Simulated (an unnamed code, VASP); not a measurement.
## SnTe in VASP and in the unnamed code

```
CELL_PARAMETERS angstrom
-0.02224 3.18303 3.18303
3.18303 -0.02224 3.18303
3.18303 3.18303 -0.02224
ATOMIC_POSITIONS crystal
Sn 0.00000 0.00000 0.00000
Te 0.50000 0.50000 0.50000
```

Change from the starting cell: epitaxial_111 strain +0.5%.

Alike in both runs: task single point; functional HSE06; k mesh 6 × 6 × 6; occupations fermi-dirac, width 0.02 eV; no spin polarisation.

|  | VASP | unnamed code |
| --- | --- | --- |
| version | VASP 6.6.1 | unnamed code |
| potentials or method | VASP PAW PBE potentials, release 64 (Sn_d, Te) | plane waves, PAW |
| plane-wave cutoff (eV) | 520 | 420 |
| valence electrons in the cell | 20 | 30 |

```csv
,VASP,unnamed code,unnamed code less VASP
pressure (GPa),-0.7,-0.5,+0.20
"traceless stress, the component that is largest in VASP (GPa)",0.12,0.12,+0.002
```

VASP's potentials hold 20 valence electrons a cell and the unnamed code's 30, so a difference there can come from the potentials and not from the codes. The unnamed code's warnings: stress exchange threshold loose, stress scf threshold loose.

Neither program's run includes spin-orbit coupling.
